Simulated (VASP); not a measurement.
A run of VASP 6.6.1:

Contents of INCAR:

```
PREC     = Accurate       # precision mode
ENCUT    = 500            # plane-wave cutoff, eV
EDIFF    = 1E-6           # SCF threshold, eV
ISMEAR   = -1             # smearing method
SIGMA    = 0.05           # smearing width, eV
LREAL    = False          # projectors in reciprocal space
LASPH    = True           # aspherical terms in the spheres
NELM     = 120            # most SCF steps
ALGO     = Normal         # electronic algorithm
ISIF     = 2              # what is computed and relaxed
LWAVE    = False          # write WAVECAR
LCHARG   = False          # write CHGCAR
GGA      = PE             # functional
NBANDS   = 10             # bands
GGA_COMPAT= False
```

The input KPOINTS:

```
Automatic mesh
0
Gamma
  11 11 11
```

POSCAR

```
K
1.0
   -2.6399754217      2.6399754217      2.6399754217
    2.6399754217     -2.6399754217      2.6399754217
    2.6399754217      2.6399754217     -2.6399754217
K
1
Direct
    0.0000000000      0.0000000000      0.0000000000
```

Potentials or basis: VASP PAW PBE potentials, release 64 (K_sv).

The run is started by

```sh
$ cat potpaw_PBE.64/K_sv/POTCAR > POTCAR
$ mpirun -np 1 vasp_std > vasp.out
```

Hardware: 1 thread of Intel Xeon 8481C, with other jobs on the host.

Task: Estimate the wall time of this run.

Result: It took 24 s on 1 thread of Intel Xeon 8481C, on a shared host, peak memory 0.21 GiB. Counts: scf iterations 10, k points 56.
